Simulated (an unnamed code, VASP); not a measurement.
**Two plane-wave programs on SnGe5**

The input INCAR:

```
ALGO     = Normal         # electronic algorithm
EDIFF    = 1E-7           # SCF threshold, eV
EDIFFG   = -0.04          # ionic threshold
ENCUT    = 600            # plane-wave cutoff, eV
GGA      = PE             # functional
IBRION   = 2              # ionic algorithm
ISIF     = 3              # what is computed and relaxed
ISMEAR   = 0              # smearing method
LASPH    = True           # aspherical terms in the spheres
LCHARG   = False          # write CHGCAR
LREAL    = False          # projectors in reciprocal space
LWAVE    = False          # write WAVECAR
NELM     = 60             # most SCF steps
NSW      = 90             # ionic steps
PREC     = Accurate       # precision mode
SIGMA    = 0.1            # smearing width, eV
```

KPOINTS

```
k-points
0
Gamma
  4 4 6
```

The input POSCAR:

```
SnGe5
1.0
    6.2906211100      0.0000000000      0.0000000000
    0.0000000000      6.2906211100      0.0000000000
    0.0000000000      0.0000000000      3.3982647000
Sn Ge
1 5
Direct
    0.0000000000      0.0000000000      0.5000000000
    0.2868783300      0.2868783300      0.5000000000
    0.7131216700      0.7131216700      0.5000000000
    0.7131216700      0.2868783300      0.5000000000
    0.2868783300      0.7131216700      0.5000000000
    0.5000000000      0.5000000000      0.5000000000
```

Input for the unnamed code:

```yaml
crystal:
  lattice:
    - [6.29062111, 0.0, 0.0]
    - [0.0, 6.29062111, 0.0]
    - [0.0, 0.0, 3.3982647]
  atoms:
    - { symbol: Sn, position: [0.0, 0.0, 0.5] }
    - { symbol: Ge, position: [0.28687833, 0.28687833, 0.5] }
    - { symbol: Ge, position: [0.71312167, 0.71312167, 0.5] }
    - { symbol: Ge, position: [0.71312167, 0.28687833, 0.5] }
    - { symbol: Ge, position: [0.28687833, 0.71312167, 0.5] }
    - { symbol: Ge, position: [0.5, 0.5, 0.5] }
basis:
  ecutwfc: 420
kpoints:
  mp_grid: { grid: [4, 4, 6] }
hamiltonian:
  xc: pbe
scf:
  occupations: { method: gaussian, width: 0.1 }
  lower_state_search: "off"
output:
  forces: true
  stress: true
  eigenvalues: true
relax:
  adjacent_minimum: "off"
  f_tol: 0.04
  max_steps: 70
  cell: { stress_tol: 0.4 }
```

Alike in both runs: task relaxation of cell and atoms; functional PBE; k mesh 4 × 4 × 6; occupations gaussian, width 0.1 eV; no spin polarisation.

```csv
,VASP,unnamed code
version,VASP 6.6.1,unnamed code
potentials or method,"VASP PAW PBE potentials, release 64 (Sn_d, Ge_d), cutoff 600 eV","scalar-relativistic, plane waves, PAW"
valence electrons in the cell,84,84
```

|  | VASP | unnamed code | unnamed code less VASP |
| --- | --- | --- | --- |
| gap on the k mesh at the Fermi level, each at its own relaxed structure (eV) | none | none | - |
| relaxed volume (Å³/atom) | 27.07 | 27.15 | +0.077 |
| relaxed cell length with the largest relative difference (Å) | 7.634 | 7.645 | +0.0112 |

A gap of «none» marks a metal or a gap that the smearing closes.

Noted on VASP's run: the volume moved by over 15 %.

Cost of the runs:

|  | unnamed code | VASP |
| --- | --- | --- |
| wall time | 158 s | not given |
| run on | 1 thread | 1 core |
| processor | Intel Xeon Platinum 8259CL (Skylake/Cascade Lake) | Intel Xeon Platinum 8259CL (Skylake/Cascade Lake) |
| launch command | `dft run input.yaml --threads 1 --pin off --max-ram 2560MiB --backend cpu --events-out ev --progress --plain --runs-dir out` | `mpirun -np 1 vasp_std > vasp.out` |

Each run was timed once on a shared host, so it is rough. The unnamed code's time covers its whole relaxation, of 13 steps. The unnamed code was a development build. These times show the scale of the cost.
